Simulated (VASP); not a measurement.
Here is a VASP 6.6.1 calculation.

The input INCAR:

```
PREC = Accurate
ENCUT = 600
EDIFF = 1E-6
ISMEAR = -1
SIGMA = 0.03
LREAL = False
LASPH = True
NELM = 100
ALGO = Normal
ISIF = 3
LWAVE = False
LCHARG = False
GGA = PS
IBRION = 2
NSW = 100
EDIFFG = -0.01
```

The input KPOINTS:

```
regular mesh
0
Gamma
  6 6 6
```

File POSCAR:

```
GaP
1.0
    1.8575305600     -5.3151021300      0.0000000000
    1.8575305600      5.3151021300      0.0000000000
    0.0000000000      0.0000000000      4.1027055500
Ga P
2 2
Direct
    0.3868549800      0.6131450200      0.7500000000
    0.6131450200      0.3868549800      0.2500000000
    0.8565043900      0.1434956100      0.2500000000
    0.1434956100      0.8565043900      0.7500000000
```

Potentials or basis: VASP PAW PBE potentials, release 64 (Ga_d, P).

The run is started by

```bash
$ cat potpaw_PBE.64/Ga_d/POTCAR potpaw_PBE.64/P/POTCAR > POTCAR
$ mpirun -np 1 vasp_std > vasp.out
```

What does it give for the relaxed cell?

a = 6.064 Å, b = 6.064 Å, c = 3.457 Å, α = 90.00°, β = 90.00°, γ = 146.63°.

What does it give for the relaxed volume?

17.48 Å³/atom.

The path:
```tsv
step	energy change (eV)	largest force (eV/Å)	pressure (GPa)	volume (Å³)
1	0.0000	0.5975	-11.66	81.01
2	-0.7728	0.5640	1.96	64.90
3	-0.7738	0.5485	1.30	65.33
4	-0.8775	0.4049	2.32	64.89
5	-0.8825	0.4974	4.34	64.34
6	-0.8942	0.4556	3.31	64.60
7	-0.9535	0.5615	-0.90	67.93
8	-0.9553	0.5871	-1.58	68.54
9	-1.0142	0.5737	-1.28	68.73
10	-1.1623	0.4294	-0.80	69.22
11	-1.1705	0.5616	1.13	70.00
12	-1.2307	0.2752	-0.23	69.57
13	-1.2370	0.3556	0.39	69.70
14	-1.2898	0.2370	-0.43	70.45
15	-1.3105	0.1420	-1.05	71.09
16	-1.3327	0.0865	1.16	69.45
17	-1.3334	0.0964	0.75	69.70
18	-1.3361	0.0498	-0.49	70.56
19	-1.3370	0.0422	-0.07	70.28
20	-1.3374	0.0408	-0.04	70.21
21	-1.3379	0.0404	0.02	70.11
22	-1.3380	0.0428	0.12	69.90
23	-1.3381	0.0420	0.04	69.99
24	-1.3384	0.0316	0.01	69.97
25	-1.3387	0.0102	-0.01	69.93
26	-1.3387	0.0087	-0.01	69.93
27	-1.3387	0.0037	0.05	69.91
```

Caveat: a cell axis changed by over 15 % at a fixed basis, so the end point is rough; the PAW data sets were made with another functional, which shifts forces and pressure a little.

Cost: the PBEsol cell relaxation behind this (4 atoms in its input) took 25 min on one MPI rank of AMD EPYC 9R45 (Zen 5). The host was shared with other jobs.
